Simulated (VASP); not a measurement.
HfS2: equation of state with PBE

HfS2:

```xyz
3
Lattice="3.6397 0.0000 0.0000 -1.8198 3.1520 0.0000 0.0000 0.0000 6.0556" Properties=species:S:1:pos:R:3 pbc="T T T"
Hf    0.0000    0.0000    0.0000
S     0.0000    2.1014    1.4294
S     1.8198    1.0507    4.6262
```

| Property | Result |
| --- | --- |
| Program | VASP 6.6.1 |
| Task | equation of state |
| Functional | PBE |
| Potentials or basis | VASP PAW PBE potentials, release 64 (Hf_pv, S) |
| Cutoff | 690 eV |
| k mesh | 11 × 11 × 6 |
| Occupations | gaussian, width 0.03 eV |
| Spin | no spin polarisation |
| Tolerance level | standard |
| Purpose | equation of state |
| Eos scales | [0.91, 0.94, 0.97, 1.0, 1.03, 1.06, 1.09] |
| Further INCAR settings | ALGO = Normal; EDIFF = 1e-07; NSW = 0 |

```
Equilibrium volume                        : 23.48 Å³/atom
Bulk modulus at fixed shape and positions : 92 GPa
Pressure derivative of the bulk modulus   : 4.1
```

Energy against volume, from the lowest point:
| volume (Å³/atom) | energy (meV/atom) |
| --- | --- |
| 21.073 | 84.01 |
| 21.768 | 39.61 |
| 22.463 | 12.41 |
| 23.157 | 0.00 |
| 23.852 | 0.32 |
| 24.547 | 11.60 |
| 25.241 | 32.31 |

It took 23 min on 2 MPI ranks on AMD EPYC 7571, with other jobs on the host, peak memory 0.29 GiB a rank.

Caveat: the cell was scaled at fixed shape and fractional positions, which overstates the stiffness of a crystal with free parameters, most of all of layers and chains; this functional lacks dispersion, which binds layers or chains, so the pressure and a relaxed spacing across them are unreliable.
